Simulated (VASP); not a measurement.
Here is a VASP 6.6.1 calculation.

INCAR

```
SYSTEM = Sn4SeS3
  PREC = Accurate
  ENCUT = 520
  EDIFF = 1E-6
  ISMEAR = 0
  SIGMA = 0.02
  LREAL = .False.
  LASPH = .True.
  NELM = 80
  ALGO = Normal
  ISIF = 2
  LWAVE = .False.
  LCHARG = .False.
  GGA = PE
  NBANDS = 50
```

File KPOINTS:

```
regular mesh
0
Gamma
  8 8 4
  0 0 0
```

File POSCAR:

```
Sn4SeS3
1.0
    4.1764241739      0.0000000000      0.0000000000
    0.0000000000      4.1764241739      0.0000000000
    0.0000000000      0.0000000000     11.8055829494
Sn Se S
4 1 3
Direct
    0.0000000000      0.0000000000      0.0000000000
    0.5000000000      0.5000000000      0.2446313726
    0.0000000000      0.0000000000      0.5000000000
    0.5000000000      0.5000000000      0.7553686274
    0.5000000000      0.5000000000      0.5000000000
    0.0000000000      0.0000000000      0.7520692885
    0.5000000000      0.5000000000      0.0000000000
    0.0000000000      0.0000000000      0.2479307115
```

Potentials or basis: VASP PAW PBE potentials, release 64 (Sn_d, Se, S).

Launch:

```bash
$ cat potpaw_PBE.64/Sn_d/POTCAR potpaw_PBE.64/Se/POTCAR potpaw_PBE.64/S/POTCAR > POTCAR
$ mpirun -np 1 vasp_std > vasp.out
```

Question: What does it give for the band gap on the k mesh?

Answer: 0.13 eV.

Question: Estimate the pressure.

Answer: 0.0 GPa.

Caveat: semilocal functionals underestimate gaps, and a narrow one can read as zero; spin-orbit coupling is left out, which moves the levels of the heavy elements. A k mesh can miss the band edges.

Run time: the PBE single point behind this (8 atoms in its input) needed 7.7 min of wall time on one MPI rank of Intel Xeon 8481C. The host was shared with other jobs.
